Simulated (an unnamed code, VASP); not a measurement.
Two plane-wave programs on GaAs

```
Ga As
1.0
     4.24800    0.00000    0.00000
    -2.12400    3.67888    0.00000
     0.00000    0.00000   28.00000
Ga As
1 1
Direct
  0.33333 0.66667 0.51275
  0.66667 0.33333 0.48725
```

Alike in both runs: task single point; functional PBE; k mesh 9 × 9 × 1; occupations gaussian, width 0.02 eV; no spin polarisation.

|  | VASP | unnamed code |
| --- | --- | --- |
| version | VASP 6.6.1 | unnamed code |
| potentials or method | VASP PAW PBE potentials, release 64 (Ga_d, As), cutoff 400 eV | scalar-relativistic, plane waves, PAW |
| valence electrons in the cell | 18 | 28 |

VASP gave:

```
gap on the k mesh at the Fermi level (eV) : 0.71
least direct gap on the mesh (eV)         : 0.75
rms of the force components (eV/Å)        : 0.341
```

Problem. Estimate the unnamed code's values.

Solution. gap on the k mesh at the Fermi level (eV): 0.72; least direct gap on the mesh (eV): 0.76; rms of the force components (eV/Å): 0.349.

Atom by atom the forces differ by 0.007 eV/Å (rms over components). VASP's potentials hold 18 valence electrons a cell and the unnamed code's 28, so a difference there can come from the potentials and not from the codes.

Cost of the runs:

|  | VASP | unnamed code |
| --- | --- | --- |
| wall time | not given | 18 s |
| run on | 1 core | 1 thread |
| processor | Intel Xeon 8259CL | Arm Neoverse N1 |
| launch command | `mpirun -np 1 vasp_std > vasp.out` | `dft run input.yaml --threads 1 --pin off --max-ram 3072MiB --backend cpu --events-out ev --progress --plain --runs-dir out` |

Each run was timed once on a host shared with other jobs, which can slow it. A run may also have computed things that aren't shown. The unnamed code was a development build. These times show the scale of the cost.
